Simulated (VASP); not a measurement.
# Ti (P6_3/mmc) in VASP: single point with HSE06

Aim: the single point of Ti with HSE06.

Program: VASP 6.6.1. These are calculated values, not measurements. Logs are shortened: lines on timing, memory, paths and dates and some standing lists are left out, and cuts for length are marked.

## Step 1: The cell of the first run

The structure is hexagonal, space group P6_3/mmc (No. 194). The conventional cell has a = 2.930 Å, b = 2.930 Å, c = 4.622 Å, α = 90.00°, β = 90.00°, γ = 120.00°. Ti (site symmetry -6m2) has 12 Ti at 2.86 to 2.93 Å within 3.8 Å.

## Step 2: Single point, HSE06

The input, POSCAR:

```
Ti
1.0
    2.9299575483      0.0000000000      0.0000000000
   -1.4649787742      2.5374176689      0.0000000000
    0.0000000000      0.0000000000      4.6217997660
Ti
2
Direct
    0.3333333333      0.6666666667      0.7500000000
    0.6666666667      0.3333333333      0.2500000000
```

The input, INCAR.step1:

```
SYSTEM = Ti
ALGO = Normal ; EDIFF = 1E-5
ENCUT = 520 ; GGA = PE
ISIF = 2 ; ISMEAR = 0
KPAR = 4 ; LASPH = .TRUE.
LCHARG = .FALSE. ; LREAL = .FALSE.
LWAVE = .TRUE. ; NBANDS = 19
NELM = 100 ; PREC = Accurate
SIGMA = 0.05
```

The input, INCAR.step2:

```
SYSTEM = Ti
ALGO = Normal ; EDIFF = 1E-7
ENCUT = 520 ; GGA = PE
HFSCREEN = 0.2079 ; ISIF = 2
ISMEAR = 0 ; ISTART = 1
KPAR = 4 ; LASPH = .TRUE.
LCHARG = .FALSE. ; LHFCALC = .TRUE.
LREAL = .FALSE. ; LWAVE = .FALSE.
NBANDS = 19 ; NELM = 100
PREC = Accurate ; PRECFOCK = Normal
SIGMA = 0.05
```

The input, KPOINTS:

```
k-points
0
G
  8 8 6
  0 0 0
```

Potentials or basis: VASP PAW PBE potentials, release 64 (Ti_sv).

Command:

```console
cat potpaw_PBE.64/Ti_sv/POTCAR > POTCAR
cp INCAR.step1 INCAR
mpirun -np 4 vasp_std > vasp.out
cp INCAR.step2 INCAR
mpirun -np 4 vasp_std > vasp.out
```

OUTCAR:

```text
SYSTEM = Ti
   EDIFF = 1E-7
   ENCUT = 520
   GGA = PE
   HFSCREEN = 0.2079
   ISIF = 2
   ISMEAR = 0
   ISTART = 1
   LASPH = .TRUE.
   LHFCALC = .TRUE.
   LREAL = .FALSE.
   NELM = 100
   PREC = Accurate
   PRECFOCK = Normal

 ion  position               nearest neighbor table
   1  0.333  0.667  0.750-   2 2.86   2 2.86   2 2.86   2 2.86   2 2.86   2 2.86
   2  0.667  0.333  0.250-   1 2.86   1 2.86   1 2.86   1 2.86   1 2.86   1 2.86

  LATTYP: Found a hexagonal cell.
 ALAT       =     2.9299575483
 C/A-ratio  =     1.5774289183

  Lattice vectors:

 A1 = (   2.9299575483,   0.0000000000,   0.0000000000)
 A2 = (  -1.4649787742,   2.5374176689,   0.0000000000)
 A3 = (   0.0000000000,   0.0000000000,   4.6217997660)

Analysis of symmetry for initial positions (statically):
=====================================================================
 Subroutine PRICEL returns:
 Original cell was already a primitive cell.

 Routine SETGRP: Setting up the symmetry group for a
 hexagonal supercell.

 Subroutine GETGRP returns: Found 24 space group operations
 (whereof 12 operations were pure point group operations)
 out of a pool of 24 trial point group operations.

The static configuration has the point symmetry D_3d.
 The point group associated with its full space group is D_6h.

Analysis of symmetry for dynamics (positions and initial velocities):
=====================================================================
 Subroutine PRICEL returns:
 Original cell was already a primitive cell.

 Routine SETGRP: Setting up the symmetry group for a
 hexagonal supercell.

 Subroutine GETGRP returns: Found 24 space group operations
 (whereof 12 operations were pure point group operations)
 out of a pool of 24 trial point group operations.

The dynamic configuration has the point symmetry D_3d.
 The point group associated with its full space group is D_6h.

 Subroutine INISYM returns: Found 24 space group operations
 (whereof 12 operations are pure point group operations),
 and found     1 'primitive' translations

----------------------------------------------------------------------------------------

                                     Primitive cell

  volume of cell :      34.3609

  direct lattice vectors                    reciprocal lattice vectors
     2.929957548  0.000000000  0.000000000     0.341301873  0.197050728  0.000000000
    -1.464978774  2.537417669  0.000000000     0.000000000  0.394101457  0.000000000
     0.000000000  0.000000000  4.621799766     0.000000000  0.000000000  0.216365929

  length of vectors
     2.929957548  2.929957548  4.621799766     0.394101457  0.394101457  0.216365929

  position of ions in fractional coordinates (direct lattice)
     0.333333333  0.666666667  0.750000000
     0.666666667  0.333333333  0.250000000

  ion indices of the primitive-cell ions
   primitive index   ion index
                 1           1
                 2           2

----------------------------------------------------------------------------------------

 KPOINTS: k-points

Automatic generation of k-mesh.
 Grid dimensions read from file:
 generate k-points for:    8    8    6

 Generating k-lattice:

  Cartesian coordinates                     Fractional coordinates (reciprocal lattice)
     0.042662734  0.024631341  0.000000000     0.125000000  0.000000000  0.000000000
     0.000000000  0.049262682  0.000000000     0.000000000  0.125000000  0.000000000
     0.000000000  0.000000000  0.036060988     0.000000000  0.000000000  0.166666667

  Length of vectors
     0.049262682  0.049262682  0.036060988

  Shift w.r.t. Gamma in fractional coordinates (k-lattice)
     0.000000000  0.000000000  0.000000000

 Subroutine IBZKPT returns following result:
 ===========================================

 Found     40 irreducible k-points:

 Following reciprocal coordinates:
            Coordinates               Weight
  0.000000  0.000000  0.000000      1.000000
  0.125000  0.000000  0.000000      6.000000
  0.250000  0.000000  0.000000      6.000000
  0.375000  0.000000  0.000000      6.000000
  0.500000  0.000000  0.000000      3.000000
  0.125000  0.125000  0.000000      6.000000
[... 16 lines left out ...]
  0.250000  0.000000  0.333333     12.000000
  0.375000  0.000000  0.333333     12.000000
 [... further k-points ...]
   k-points           NKPTS =     40   k-points in BZ     NKDIM =    384   number of bands    NBANDS=     19
   number of dos      NEDOS =    301   number of ions     NIONS =      2
   total plane-waves  NPLWV =  20736
   dimension x,y,z NGX =    24 NGY =   24 NGZ =   36
   dimension x,y,z NGXF=    48 NGYF=   48 NGZF=   72
   ions per type =               2
   NGX,Y,Z   is equivalent  to a cutoff of  13.62, 13.62, 12.95 a.u.
   NGXF,Y,Z  is equivalent  to a cutoff of  27.24, 27.24, 25.90 a.u.
 SYSTEM =  Ti
   PREC   = accura    normal or accurate (medium, high low for compatibility)
   ISTART =      1    job   : 0-new  1-cont  2-samecut
   ICHARG =      0    charge: 1-file 2-atom 10-const
   ISPIN  =      1    spin polarized calculation?
   LNONCOLLINEAR =      F non collinear calculations
   LSORBIT =      F    spin-orbit coupling
   LASPH  =      T    aspherical Exc in radial PAW
   ENCUT  =  520.0 eV  38.22 Ry    6.18 a.u.   5.45  5.45  8.59*2*pi/ulx,y,z
   NELM   =    100;   NELMIN=  2; NELMDL=  0     # of ELM steps
   EDIFF  = 0.1E-06   stopping-criterion for ELM
   LREAL  =      F    real-space projection
   EDIFFG = 0.1E-05   stopping-criterion for IOM
   NSW    =      0    number of steps for IOM
   IBRION =     -1    ionic relax: 0-MD 1-quasi-New 2-CG
   NFREE  =      0    steps in history (QN), initial steepest desc. (CG)
   ISIF   =      2    stress and relaxation
   ISYM   =      3    0-nonsym 1-usesym 2-fastsym
   POTIM  = 0.5000    time-step for ionic-motion
   TEBEG  =    0.0;   TEEND  =   0.0 temperature during run
   PSTRESS=    0.0 pullay stress
   NELECT =      24.0000    total number of electrons
   NUPDOWN=      -1.0000    fix difference up-down
   EMIN   =  10.00;   EMAX   =-10.00  energy-range for DOS
   EFERMI =   0.00;   METHOD = LEGACY
   ISMEAR =     0;   SIGMA  =   0.05  broadening in eV -4-tet -1-fermi 0-gaus
   EFERMI_NEDOS =   21; number of points for ismear=-14 and -15
   IALGO  =     38    algorithm
   IMIX   =      1    mixing-type and parameters
     AMIX     =   0.40;   BMIX     =  1.00
     AMIX_MAG =   1.60;   BMIX_MAG =  1.00
  volume/ion in A,a.u.               =      17.18       115.94
  Fermi-wavevector in a.u.,A,eV,Ry     =   1.452526  2.744875 28.705985  2.109830
  Thomas-Fermi vector in A             =   2.569897
   LORBIT       =      0    0 simple, 1 ext, 2 COOP (PROOUT), +10 PAW based schemes
   GGA     = PE    functional components
   LHFCALC =     T    Hartree Fock is set to
   PRECFOCK=normal    Normal, Fast or Accurate (Low or Medium for compatibility)
   ENCUT4O =  -1.0   cutoff for four orbital integrals eV
   NKREDX  =     1    reduce k-point grid by
   NKREDY  =     1    reduce k-point grid by
   NKREDZ  =     1    reduce k-point grid by
   AEXX    =    0.2500 exact exchange contribution
   HFSCREEN=    0.2079 screening length (either q_TF or 0.3 A-1)
   HFSCREENC=   0.2079 screening length for correlation (either q_TF or 0.3 A-1)
   ENCUTFOCK=  -1.0 apply spherical cutoff to Coloumb kernel
   IVDW    =     0    specifies the selected vdW correction
   LEPSILON=     F    determine dielectric tensor
   LRPA    =     F    only Hartree local field effects (RPA)
 non-spin polarized calculation
 Gauss-broadening in eV      SIGMA  =   0.05
  energy-cutoff  :      520.00
  volume of cell :       34.36
 maximum number of plane-waves:       954
 NGX is ok and might be reduce to    24

 number of electron      24.0000001 magnetization

 Free energy of the ion-electron system (eV)
  ---------------------------------------------------
  ext. energy  EPLUGINS =         0.00000000
  ---------------------------------------------------
  free energy    TOTEN  =       -18.95169900 eV

  energy without entropy =      -18.95065184  energy(sigma->0) =      -18.95117542

 E-fermi :   8.5488     XC(G=0):  -9.5060

 val. band max:        8.4828862883   @ k =   0.3750   0.2500   0.3333
 cond. band min:       8.5612827423   @ k =   0.3750   0.2500   0.3333
 fundamental gap:      0.0783964540
 Fermi energy:         8.5488082989

 k-point     1 :       0.0000    0.0000    0.0000
  band No.  band energies     occupation
      1     -53.3096      2.00000
      2     -53.1545      2.00000
      3     -28.3001      2.00000
      4     -27.5607      2.00000
      5     -27.5607      2.00000
      6     -27.4996      2.00000
[... 11 lines left out ...]
     18      10.9270      0.00000
     19      12.5350      0.00000

 k-point     2 :       0.1250    0.0000    0.0000
  band No.  band energies     occupation
      1     -53.2928      2.00000
      2     -53.1484      2.00000
      3     -28.2597      2.00000
      4     -27.6360      2.00000
      5     -27.5840      2.00000
      6     -27.5320      2.00000
[... 11 lines left out ...]
     18      10.6925      0.00000
     19      12.6955      0.00000

 k-point     3 :       0.2500    0.0000    0.0000
  band No.  band energies     occupation
      1     -53.2504      2.00000
      2     -53.1354      2.00000
      3     -28.1525      2.00000
      4     -27.8243      2.00000
      5     -27.7116      2.00000
      6     -27.6372      2.00000
[... 11 lines left out ...]
     18      11.4725      0.00000
     19      12.9324      0.00000

 k-point     4 :       0.3750    0.0000    0.0000
  band No.  band energies     occupation
      1     -53.2024      2.00000
      2     -53.1278      2.00000
      3     -28.0186      2.00000
      4     -28.0178      2.00000
      5     -27.8778      2.00000
      6     -27.6878      2.00000
[... 407 lines left out ...]
     18      11.6970      0.00000
     19      12.5508      0.00000

 k-point    23 :       0.2500    0.0000    0.3333
  band No.  band energies     occupation
      1     -53.2218      2.00000
      2     -53.1643      2.00000
      3     -28.0831      2.00000
      4     -27.8825      2.00000
      5     -27.7130      2.00000
      6     -27.5996      2.00000
[... 11 lines left out ...]
     18      11.8529      0.00000
     19      12.5958      0.00000

 k-point    24 :       0.3750    0.0000    0.3333
  band No.  band energies     occupation
      1     -53.1837      2.00000
      2     -53.1464      2.00000
      3     -28.1396      2.00000
      4     -28.0385      2.00000
      5     -27.7584      2.00000
      6     -27.6443      2.00000
[... 11 lines left out ...]
     18      12.3627      0.00000
     19      12.7357      0.00000

 [... further k-points ...]
[... 5 lines left out ...]
  --------------------------------------------------------------------------------------
  -------------------------------------------------------------------------------------
  Total       -0.1610542     -0.1610542     -0.1616487      0.0000000     -0.0000000      0.0000000
  in kB       -7.5096241     -7.5096241     -7.5373426      0.0000000     -0.0000000      0.0000000
  external PRESSURE =      -7.5188636 kB  Pullay stress =       0.0000000 kB

 VOLUME and BASIS-vectors are now :
 -----------------------------------------------------------------------------
  energy-cutoff  :      520.00
  volume of cell :       34.36
      direct lattice vectors                 reciprocal lattice vectors
     2.929957548  0.000000000  0.000000000     0.341301873  0.197050728  0.000000000
    -1.464978774  2.537417669  0.000000000     0.000000000  0.394101457  0.000000000
     0.000000000  0.000000000  4.621799766     0.000000000  0.000000000  0.216365929

 POSITION                                       TOTAL-FORCE (eV/Angst)
 -----------------------------------------------------------------------------------
     -0.00000      1.69161      3.46635         0.000000     -0.000000      0.000000
      1.46498      0.84581      1.15545        -0.000000      0.000000     -0.000000
 -----------------------------------------------------------------------------------
    total drift:                                0.000000      0.000000      0.000000

  FREE ENERGIE OF THE ION-ELECTRON SYSTEM (eV)
  ---------------------------------------------------
  free  energy   TOTEN  =       -18.9516990015 eV

  energy  without entropy=      -18.9506518429  energy(sigma->0) =      -18.95117542
```

It took 63 min on 4 MPI ranks of AMD EPYC 9R45 (Zen 5), shared host; peak memory 0.26 GiB.

Results:

- Free energy: -18.9517 eV
- Pressure: -0.8 GPa
- Band gap on the k mesh: zero (bands 12 and 13 overlap by 1.77 eV)

Caveat: the PAW data sets were made with another functional, which shifts forces and pressure a little.

The gap in the log of VASP goes by the Fermi energy; the results here count the filled bands.